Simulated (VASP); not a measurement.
# Hf (P-1) in VASP: single point with r2SCAN

Aim: the single point of Hf with r2SCAN.

All numbers are computed with VASP 6.6.1; they aren't measurements. Logs are shortened: lines on timing, memory, paths and dates and some standing lists are left out, and cuts for length are marked.

## 1. The cell of the first run

The typed cell holds 1 atom: a = 3.038 Å, b = 3.052 Å, c = 3.049 Å, α = 60.04°, β = 60.22°, γ = 60.29°.

This isn't the form of Hf at room conditions, which is hcp.

## 2. Single point, r2SCAN

The input, POSCAR:

```
Hf
1.0
   -0.0039760000      2.1486760000      2.1476030000
    2.1640800000     -0.0084100000      2.1520370000
    2.1613030000      2.1503330000     -0.0056330000
Hf
1
Direct
    0.9993670000      0.9886740000      0.0033010000
```

The input, INCAR.step1:

```
SYSTEM = Hf
PREC = Accurate
ENCUT = 550
ISMEAR = -1
SIGMA = 0.1
LREAL = .False.
LASPH = .True.
NELM = 120
NBANDS = 11
GGA = PE
ALGO = Normal
EDIFF = 1E-5
LWAVE = .True.
LCHARG = .False.
GGA_COMPAT = .False.
```

The input, INCAR.step2:

```
SYSTEM = Hf
PREC = Accurate
ENCUT = 550
EDIFF = 1E-6
ISMEAR = -1
SIGMA = 0.1
LREAL = .False.
LASPH = .True.
NELM = 120
ALGO = Normal
ISIF = 2
LWAVE = .False.
LCHARG = .False.
METAGGA = R2SCAN
LMIXTAU = .True.
NBANDS = 11
ISTART = 1
GGA_COMPAT = .False.
```

The input, KPOINTS:

```
Automatic mesh
0
Gamma
  7 7 7
  0 0 0
```

Potentials or basis: VASP PAW PBE potentials, release 64 (Hf_pv).

Run with:

```console
$ cat potpaw_PBE.64/Hf_pv/POTCAR > POTCAR
$ cp INCAR.step1 INCAR
$ mpirun -np 1 vasp_std > vasp.out
$ cp INCAR.step2 INCAR
$ mpirun -np 1 vasp_std > vasp.out
```

OUTCAR:

```text
SYSTEM = Hf
   PREC = Accurate
   ENCUT = 550
   EDIFF = 1E-6
   ISMEAR = -1
   LREAL = .False.
   LASPH = .True.
   NELM = 120
   ISIF = 2
   METAGGA = R2SCAN
   ISTART = 1

 ion  position               nearest neighbor table
   1  0.999  0.989  0.003-

  LATTYP: Found a triclinic cell.
 ALAT       =     5.2653180006
 B/A-ratio  =     0.5769700351
 C/A-ratio  =     0.5796736797
 COS(alpha) =     0.0004995272
 COS(beta)  =     0.2895220319
 COS(gamma) =     0.8645277153

  Lattice vectors:

 A1 = (  -2.1573270000,  -4.2990090000,  -2.1419700000)
 A2 = (   0.0039760000,  -2.1486760000,  -2.1476030000)
 A3 = (   0.0027770000,  -2.1587430000,   2.1576700000)

Analysis of symmetry for initial positions (statically):
=====================================================================
 Subroutine PRICEL returns:
 Original cell was already a primitive cell.

 Routine SETGRP: Setting up the symmetry group for a
 triclinic supercell.

 Subroutine GETGRP returns: Found  2 space group operations
 (whereof  1 operations were pure point group operations)
 out of a pool of  2 trial point group operations.

The static configuration has the point symmetry C_1 .
 The point group associated with its full space group is S_2 .

Analysis of symmetry for dynamics (positions and initial velocities):
=====================================================================
 Subroutine PRICEL returns:
 Original cell was already a primitive cell.

 Routine SETGRP: Setting up the symmetry group for a
 triclinic supercell.

 Subroutine GETGRP returns: Found  2 space group operations
 (whereof  1 operations were pure point group operations)
 out of a pool of  2 trial point group operations.

The dynamic configuration has the point symmetry C_1 .
 The point group associated with its full space group is S_2 .

 Subroutine INISYM returns: Found  2 space group operations
 (whereof  1 operations are pure point group operations),
 and found     1 'primitive' translations

----------------------------------------------------------------------------------------

                                     Primitive cell

  volume of cell :      20.0714

  direct lattice vectors                    reciprocal lattice vectors
    -0.003976000  2.148676000  2.147603000    -0.230554208  0.232340106  0.232752379
     2.164080000 -0.008410000  2.152037000     0.230684557 -0.231254189  0.231796812
     2.161303000  2.150333000 -0.005633000     0.231278761  0.231978742 -0.231666463

  length of vectors
     3.037930711  3.051979067  3.048802125     0.401635205  0.400529184  0.401214845

  position of ions in fractional coordinates (direct lattice)
     0.999367000  0.988674000  0.003301000

  ion indices of the primitive-cell ions
   primitive index   ion index
                 1           1

----------------------------------------------------------------------------------------

 KPOINTS: Automatic mesh

Automatic generation of k-mesh.
 Grid dimensions read from file:
 generate k-points for:    7    7    7

 Generating k-lattice:

  Cartesian coordinates                     Fractional coordinates (reciprocal lattice)
    -0.032936315  0.033191444  0.033250340     0.142857143  0.000000000 -0.000000000
     0.032954937 -0.033036313  0.033113830     0.000000000  0.142857143 -0.000000000
     0.033039823  0.033139820 -0.033095209     0.000000000  0.000000000  0.142857143

  Length of vectors
     0.057376458  0.057218455  0.057316406

  Shift w.r.t. Gamma in fractional coordinates (k-lattice)
     0.000000000  0.000000000  0.000000000

 Subroutine IBZKPT returns following result:
 ===========================================

 Found    172 irreducible k-points:

 Following reciprocal coordinates:
            Coordinates               Weight
  0.000000  0.000000  0.000000      1.000000
  0.142857 -0.000000  0.000000      2.000000
  0.285714  0.000000  0.000000      2.000000
  0.428571 -0.000000  0.000000      2.000000
  0.000000  0.142857 -0.000000      2.000000
  0.142857  0.142857  0.000000      2.000000
[... 16 lines left out ...]
 -0.428571  0.428571 -0.000000      2.000000
 -0.285714  0.428571  0.000000      2.000000
 [... further k-points ...]
   k-points           NKPTS =    172   k-points in BZ     NKDIM =    172   number of bands    NBANDS=     11
   number of dos      NEDOS =    301   number of ions     NIONS =      1
   total plane-waves  NPLWV =  13824
   dimension x,y,z NGX =    24 NGY =   24 NGZ =   24
   dimension x,y,z NGXF=    48 NGYF=   48 NGZF=   48
   ions per type =               1
   NGX,Y,Z   is equivalent  to a cutoff of  13.13, 13.07, 13.09 a.u.
   NGXF,Y,Z  is equivalent  to a cutoff of  26.27, 26.15, 26.17 a.u.
 SYSTEM =  Hf
   PREC   = accura    normal or accurate (medium, high low for compatibility)
   ISTART =      1    job   : 0-new  1-cont  2-samecut
   ICHARG =      0    charge: 1-file 2-atom 10-const
   ISPIN  =      1    spin polarized calculation?
   LNONCOLLINEAR =      F non collinear calculations
   LSORBIT =      F    spin-orbit coupling
   LASPH  =      T    aspherical Exc in radial PAW
   ENCUT  =  550.0 eV  40.42 Ry    6.36 a.u.   5.81  5.84  5.83*2*pi/ulx,y,z
   NELM   =    120;   NELMIN=  2; NELMDL=  0     # of ELM steps
   EDIFF  = 0.1E-05   stopping-criterion for ELM
   LREAL  =      F    real-space projection
   EDIFFG = 0.1E-04   stopping-criterion for IOM
   NSW    =      0    number of steps for IOM
   IBRION =     -1    ionic relax: 0-MD 1-quasi-New 2-CG
   NFREE  =      0    steps in history (QN), initial steepest desc. (CG)
   ISIF   =      2    stress and relaxation
   ISYM   =      2    0-nonsym 1-usesym 2-fastsym
   POTIM  = 0.5000    time-step for ionic-motion
   TEBEG  =    0.0;   TEEND  =   0.0 temperature during run
   PSTRESS=    0.0 pullay stress
   NELECT =      10.0000    total number of electrons
   NUPDOWN=      -1.0000    fix difference up-down
   EMIN   =  10.00;   EMAX   =-10.00  energy-range for DOS
   EFERMI =   0.00;   METHOD = LEGACY
   ISMEAR =    -1;   SIGMA  =   0.10  broadening in eV -4-tet -1-fermi 0-gaus
   EFERMI_NEDOS =   21; number of points for ismear=-14 and -15
   IALGO  =     38    algorithm
   IMIX   =      4    mixing-type and parameters
     AMIX     =   0.40;   BMIX     =  1.00
     AMIX_MAG =   1.60;   BMIX_MAG =  1.00
  volume/ion in A,a.u.               =      20.07       135.45
  Fermi-wavevector in a.u.,A,eV,Ry     =   1.297823  2.452530 22.916904  1.684345
  Thomas-Fermi vector in A             =   2.429191
   LORBIT       =      0    0 simple, 1 ext, 2 COOP (PROOUT), +10 PAW based schemes
   METAGGA = R2SCAN    functional components
   LHFCALC =     F    Hartree Fock is set to
   AEXX    =    0.0000 exact exchange contribution
   IVDW    =     0    specifies the selected vdW correction
   LEPSILON=     F    determine dielectric tensor
   LRPA    =     F    only Hartree local field effects (RPA)
 non-spin polarized calculation
  energy-cutoff  :      550.00
  volume of cell :       20.07
 maximum number of plane-waves:       599
   NGX = 11   NGY = 11   NGZ = 11

 number of electron      10.0000000 magnetization

 Free energy of the ion-electron system (eV)
  ---------------------------------------------------
  ext. energy  EPLUGINS =         0.00000000
  ---------------------------------------------------
  free energy    TOTEN  =       -44.99233925 eV

  energy without entropy =      -44.94593802  energy(sigma->0) =      -44.96913863

 E-fermi :   5.3751     XC(G=0): -12.7309

 val. band max:        5.3733356047   @ k =   0.1429  -0.1429   0.4286
 cond. band min:       5.3756889563   @ k =   0.1429  -0.4286   0.2857
 fundamental gap:      0.0023533517
 Fermi energy:         5.3750931799

 k-point     1 :       0.0000    0.0000    0.0000
  band No.  band energies     occupation
      1     -25.3200      2.00000
      2     -25.3153      2.00000
      3     -25.3095      2.00000
      4      -2.5218      2.00000
      5       6.9739      0.00000
      6       7.0185      0.00000
      7       7.1010      0.00000
      8      10.3822      0.00000
      9      10.4852      0.00000
     10      17.5779      0.00000
     11      17.7623      0.00000

 k-point     2 :       0.1429   -0.0000    0.0000
  band No.  band energies     occupation
      1     -25.5579      2.00000
      2     -25.3478      2.00000
      3     -25.3418      2.00000
      4      -1.7127      2.00000
      5       6.2660      0.00027
      6       7.3378      0.00000
      7       7.3846      0.00000
      8      10.0535      0.00000
      9      10.1250      0.00000
     10      17.7622      0.00000
     11      19.0716      0.00000

 k-point     3 :       0.2857    0.0000    0.0000
  band No.  band energies     occupation
      1     -26.0750      2.00000
      2     -25.4109      2.00000
      3     -25.4096      2.00000
      4       0.1143      2.00000
      5       5.3792      0.97932
      6       7.3343      0.00000
      7       7.3642      0.00000
      8      10.6833      0.00000
      9      10.7078      0.00000
     10      17.4022      0.00000
     11      17.7623      0.00000

 k-point     4 :       0.4286   -0.0000    0.0000
  band No.  band energies     occupation
      1     -26.4634      2.00000
      2     -25.4644      2.00000
      3     -25.4595      2.00000
      4       1.2247      2.00000
      5       5.9313      0.00766
      6       6.8422      0.00000
      7       6.8693      0.00000
      8      12.4267      0.00000
      9      12.5256      0.00000
     10      16.5301      0.00000
     11      17.7619      0.00000
[... 239 lines left out ...]
 k-point    22 :       0.4286    0.4286    0.0000
  band No.  band energies     occupation
      1     -26.3892      2.00000
      2     -25.7286      2.00000
      3     -25.7132      2.00000
      4       1.6115      2.00000
      5       2.9109      2.00000
      6       7.9460      0.00000
      7      12.5234      0.00000
      8      12.5815      0.00000
      9      12.7765      0.00000
     10      17.7694      0.00000
     11      17.9334      0.00000

 k-point    23 :      -0.4286    0.4286   -0.0000
  band No.  band energies     occupation
      1     -26.3727      2.00000
      2     -25.8493      2.00000
      3     -25.7053      2.00000
      4       1.9987      2.00000
      5       3.1276      2.00000
      6       7.5929      0.00000
      7      11.5232      0.00000
      8      13.1323      0.00000
      9      14.8469      0.00000
     10      14.9187      0.00000
     11      17.7619      0.00000

 k-point    24 :      -0.2857    0.4286    0.0000
  band No.  band energies     occupation
      1     -26.2766      2.00000
      2     -25.9320      2.00000
      3     -25.6102      2.00000
      4       2.9551      2.00000
      5       3.8754      2.00000
      6       6.0074      0.00358
      7       9.2220      0.00000
      8      12.4965      0.00000
      9      13.6230      0.00000
     10      16.2518      0.00000
     11      17.7623      0.00000

 [... further k-points ...]

------------------------ aborting loop because EDIFF is reached ----------------------------------------

  FORCE on cell =-STRESS in cart. coord.  units (eV):
  Direction    XX          YY          ZZ          XY          YZ          ZX
  --------------------------------------------------------------------------------------
  -------------------------------------------------------------------------------------
  Total        1.7156960      1.7284598      1.7296201      0.0367753      0.0551908      0.0064897
  in kB      136.9534485    137.9723012    138.0649193      2.9355489      4.4055408      0.5180326
  external PRESSURE =     137.6635564 kB  Pullay stress =       0.0000000 kB

 VOLUME and BASIS-vectors are now :
 -----------------------------------------------------------------------------
  energy-cutoff  :      550.00
  volume of cell :       20.07
      direct lattice vectors                 reciprocal lattice vectors
    -0.003976000  2.148676000  2.147603000    -0.230554208  0.232340106  0.232752379
     2.164080000 -0.008410000  2.152037000     0.230684557 -0.231254189  0.231796812
     2.161303000  2.150333000 -0.005633000     0.231278761  0.231978742 -0.231666463

 POSITION                                       TOTAL-FORCE (eV/Angst)
 -----------------------------------------------------------------------------------
      2.14273      2.14610      4.27389        -0.000000      0.000000     -0.000000
 -----------------------------------------------------------------------------------
    total drift:                               -0.000002      0.000001      0.000003

  FREE ENERGIE OF THE ION-ELECTRON SYSTEM (eV)
  ---------------------------------------------------
  free  energy   TOTEN  =       -44.9923392460 eV

  energy  without entropy=      -44.9459380227  energy(sigma->0) =      -44.96913863
```

Run time: 1.9 min. Hardware: 1 thread of AMD EPYC 7R13 (Zen 3), shared host; peak memory 0.15 GiB.

What came out:

| Item | Value |
| --- | --- |
| Free energy | -44.9923 eV |
| Pressure | 13.8 GPa |
| Band gap on the k mesh | zero (bands 5 and 6 overlap by 1.87 eV) |

Stress tensor (GPa, compression positive):
```
13.70  0.29  0.05
 0.29 13.80  0.44
 0.05  0.44 13.81
```

Caveat: the k points lie up to 0.36 Å⁻¹ apart, too coarse for converged energies and pressures of a metal; the PAW data sets were made with another functional, which shifts forces and pressure a little; spin-orbit coupling is left out, which moves the levels of the heavy elements.
